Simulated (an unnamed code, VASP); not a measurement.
## Zn3Cd2S5: VASP beside the unnamed code

The input INCAR:

```
SYSTEM = Zn3Cd2S5
PREC = Accurate ; ENCUT = 520
EDIFF = 1E-6 ; ISMEAR = 0
SIGMA = 0.1 ; LREAL = .FALSE.
LASPH = .TRUE. ; NELM = 100
ALGO = Normal ; ISIF = 2
LWAVE = .FALSE. ; LCHARG = .TRUE.
GGA = PE ; LELF = .TRUE.
LVHAR = .TRUE. ; NBANDS = 56
```

The input KPOINTS:

```
regular mesh
0
G
  6 6 6
  0 0 0
```

POSCAR

```
Zn3Cd2S5
1.0
   -1.9508997000      1.9508997000     13.7949440500
    1.9508997000     -1.9508997000     13.7949440500
    1.9508997000      1.9508997000    -13.7949440500
Zn Cd S
3 2 5
Direct
    0.4500000000      0.9500000000      0.5000000000
    0.0500000000      0.5500000000      0.5000000000
    0.2500000000      0.7500000000      0.5000000000
    0.6500000000      0.1500000000      0.5000000000
    0.8500000000      0.3500000000      0.5000000000
    0.8000000000      0.8000000000      0.0000000000
    0.4000000000      0.4000000000      0.0000000000
    0.0000000000      0.0000000000      0.0000000000
    0.6000000000      0.6000000000      0.0000000000
    0.2000000000      0.2000000000      0.0000000000
```

Input for the unnamed code:

```yaml
crystal:
  lattice:
    - [-1.9508997, 1.9508997, 13.79494405]
    - [1.9508997, -1.9508997, 13.79494405]
    - [1.9508997, 1.9508997, -13.79494405]
  atoms:
    - { symbol: Zn, position: [0.45, 0.95, 0.5] }
    - { symbol: Zn, position: [0.05, 0.55, 0.5] }
    - { symbol: Zn, position: [0.25, 0.75, 0.5] }
    - { symbol: Cd, position: [0.65, 0.15, 0.5] }
    - { symbol: Cd, position: [0.85, 0.35, 0.5] }
    - { symbol: S, position: [0.8, 0.8, 0.0] }
    - { symbol: S, position: [0.4, 0.4, 0.0] }
    - { symbol: S, position: [0.0, 0.0, 0.0] }
    - { symbol: S, position: [0.6, 0.6, 0.0] }
    - { symbol: S, position: [0.2, 0.2, 0.0] }
basis:
  ecutwfc: 420
kpoints:
  mp_grid: { grid: [6, 6, 6] }
hamiltonian:
  xc: pbe
scf:
  occupations: { method: gaussian, width: 0.1 }
  lower_state_search: "off"
output:
  forces: true
  stress: true
  eigenvalues: true
```

Alike in both runs: task single point; functional PBE; k mesh 6 × 6 × 6; occupations gaussian, width 0.1 eV; no spin polarisation.

|  | VASP | unnamed code |
| --- | --- | --- |
| version | VASP 6.6.1 | unnamed code |
| potentials or method | VASP PAW PBE potentials, release 64 (Zn, Cd, S) | scalar-relativistic, plane waves, PAW |
| plane-wave cutoff (eV) | 520 | 420 |
| valence electrons in the cell | 90 | 106 |

The unnamed code gave:

```
gap on the k mesh at the Fermi level (eV)                     : 1.67
least direct gap on the mesh (eV)                             : 1.67
pressure (GPa)                                                : 5.9
traceless stress, the component that is largest in VASP (GPa) : -0.06
rms of the force components (eV/Å)                            : 0.671
```

**Question.** What did VASP give for the same quantities?

**Answer.** gap on the k mesh at the Fermi level (eV): 1.68; least direct gap on the mesh (eV): 1.68; pressure (GPa): 6.2; traceless stress, the component that is largest in VASP (GPa): -0.06; rms of the force components (eV/Å): 0.691.

Atom by atom the forces differ by 0.020 eV/Å (rms over components). The functional is the same, so the differences come from potentials, cutoffs and numerics. VASP's potentials hold 90 valence electrons a cell and the unnamed code's 106, so a difference there can come from the potentials and not from the codes.

Cost of the runs:

|  | VASP | unnamed code |
| --- | --- | --- |
| wall time | not given | 9.4 s |
| run on | 1 core | 4 threads |
| processor | Intel Xeon Platinum 8559C (Emerald Rapids) | Arm Neoverse V1 |
| launch command | `mpirun -np 1 vasp_std > vasp.out` | `dft run input.yaml --threads 4 --pin off --max-ram 8192MiB --backend cpu --events-out ev --progress --plain --runs-dir out` |

Each run was timed once on a shared host, so it is rough. A run may also have computed things that aren't shown. The unnamed code was a development build.
